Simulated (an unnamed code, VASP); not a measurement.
# One calculation of TaN, two programs

```
Ta N
1.0
     2.90640    0.00000    0.00000
    -1.45320    2.51701    0.00000
     0.00000    0.00000    2.85230
Ta N
1 1
Direct
  0.00000 0.00000 0.50000
  0.66667 0.33333 0.00000
```

Alike in both runs: functional LDA; k mesh 9 × 9 × 8; occupations gaussian, width 0.1 eV; no spin polarisation.

The unnamed code relaxed the structure, and its values are those at the end. VASP's run is a single point on that final structure, the one shown.

```csv
,VASP,unnamed code
version,VASP 6.6.1,unnamed code
potentials or method,"VASP PAW LDA potentials, release 64 (Ta_pv, N), cutoff 520 eV","scalar-relativistic, plane waves, PAW"
valence electrons in the cell,16,18
```

|  | VASP | unnamed code | unnamed code less VASP |
| --- | --- | --- | --- |
| gap on the k mesh at the Fermi level (eV) | none | none | - |
| pressure (GPa) | 2.0 | -0.1 | -2.03 |

LDA's correlation is that of Perdew and Zunger in VASP and of Perdew and Wang (1992) in the unnamed code. A gap of «none» marks a metal or a gap that the smearing closes. VASP's potentials hold 16 valence electrons a cell and the unnamed code's 18, so a difference there can come from the potentials and not from the codes.

Spin-orbit coupling is off throughout.

Time and hardware:

- unnamed code: 3.1 s of wall time on 4 threads of an Intel Xeon Platinum 8259CL (Skylake/Cascade Lake), started by `dft run input.yaml --threads 4 --pin off --max-ram 10240MiB --backend cpu --events-out ev --progress --plain --runs-dir out`.

Each run was timed once on a host shared with other jobs, which can slow it. The unnamed code's time covers its whole relaxation, of 5 steps. The unnamed code was a development build. These times show the scale of the cost.
